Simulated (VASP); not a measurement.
W: elastic constants with PBEsol

The system is W.

```
W
1.0
    -1.58234    1.58234    1.58234
     1.58234   -1.58234    1.58234
     1.58234    1.58234   -1.58234
W
1
Direct
  0.00000 0.00000 0.00000
```

```json
{
 "Program": "VASP 6.6.1",
 "Task": "elastic constants",
 "Functional": "PBEsol",
 "Potentials or basis": "VASP PAW PBE potentials, release 64 (W_sv)",
 "Cutoff": "600 eV",
 "k mesh": "9 × 9 × 9",
 "Occupations": "fermi-dirac, width 0.05 eV",
 "Spin": "no spin polarisation",
 "Dipole correction": "no",
 "Ions in elastic constants": "relaxed",
 "Further INCAR settings": "ALGO = Normal; EDIFF = 1e-08; IBRION = 6; POTIM = 0.015; NSW = 1; ISIF = 3"
}
```

```
Elastic constants C11, C12, C44 : 494, 226, 112 GPa
Voigt bulk modulus              : 316 GPa
```

Elastic tensor in Voigt notation (GPa, in the Cartesian axes of the cell as first typed):
```
494 226 226   0   0   0
226 494 226   0   0   0
226 226 494   0   0   0
  0   0   0 112   0   0
  0   0   0   0 112   0
  0   0   0   0   0 112
```

Clamped-ion elastic tensor (GPa):
```
494 226 226   0   0   0
226 494 226   0   0   0
226 226 494   0   0   0
  0   0   0 112   0   0
  0   0   0   0 112   0
  0   0   0   0   0 112
```

It took 3.5 min on 1 thread of Intel(R) Xeon(R) Platinum 8259CL CPU @ 2.50GHz (Skylake/Cascade Lake), on a shared host, peak memory 0.21 GiB.

On the elastic constants: the cell is under a tension of 2.8 GPa (a pressure of −2.8 GPa), the mean of the first three numbers on the first "in kB" line of OUTCAR. VASP's IBRION = 6 tables leave the pressure out of the nine constants of the upper-left block (C11, C12, …, C33). This is a convention, and it matters only for a stressed cell: the moduli and the test of stability need the slopes of stress against strain, which include it. So 2.8 GPa was taken from those nine, and the others, such as C44, are unchanged. That makes C11 494 GPa in place of 497, and the Voigt bulk modulus 316 GPa in place of 318.

Caveat: the cell is under stress, which shifts elastic constants; the PAW data sets were made with another functional, which shifts forces and pressure a little.
